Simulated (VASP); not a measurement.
# In3Sb2As: single point with PBE

In3Sb2As:

```
CELL_PARAMETERS angstrom
5.15276 0.00000 0.00000
-2.57638 4.46242 0.00000
0.00000 0.00000 6.82738
ATOMIC_POSITIONS crystal
In 0.66667 0.33333 0.50000
In 0.00000 0.00000 0.00000
In 0.00000 0.00000 0.50000
Sb 0.33333 0.66667 0.22241
Sb 0.33333 0.66667 0.77759
As 0.66667 0.33333 0.00000
```

The cell was generated, and may not be a known phase.

| Item | Value |
| --- | --- |
| Program | VASP 6.6.1 |
| Task | single point |
| Functional | PBE |
| Potentials or basis | VASP PAW PBE potentials, release 64 (In_d, Sb, As) |
| Cutoff | 500 eV |
| k mesh | 4 × 4 × 2 |
| Occupations | gaussian, width 0.2 eV |
| Spin | no spin polarisation |
| Dipole correction | no |
| Further INCAR settings | ALGO = Normal; EDIFF = 1e-06; NBANDS = 36 |

| Property | Result |
| --- | --- |
| Pressure | 0.0 GPa |
| Largest force | 0.011 eV/Å |
| Band gap on the k mesh | zero (bands 27 and 28 overlap by 2.18 eV) |

Forces on the atoms (eV/Å):
```
In   0.000  0.000  0.000
In   0.000  0.000  0.000
In   0.000  0.000  0.000
Sb   0.000  0.000  0.011
Sb   0.000  0.000 -0.011
As   0.000  0.000  0.000
```

Levels at points of the mesh, in eV from the Fermi level:
```
           k point  band 24  band 25  band 26  band 27  band 28  band 29  band 30  band 31
(0.00, 0.00, 0.00)    -1.98    -1.64    -1.07    -0.16    -0.16     0.10     0.39     0.39
(0.50, 0.00, 0.00)    -2.05    -1.15    -0.94    -0.57     0.89     1.44     2.41     2.85
(0.00, 0.00, 0.50)    -1.90    -1.64    -1.64    -1.16    -1.16    -0.96    -0.09    -0.09
(0.50, 0.00, 0.50)    -2.06    -1.41    -0.63    -0.53     1.38     1.42     1.89     2.33
```

Wall time 100 s on 1 thread of Intel(R) Xeon(R) Processor (Emerald Rapids) (shared host), peak memory 0.28 GiB.

Caveat: the k points lie up to 0.46 Å⁻¹ apart, too coarse for converged energies and pressures of a metal; spin-orbit coupling is left out, which moves the levels of the heavy elements.
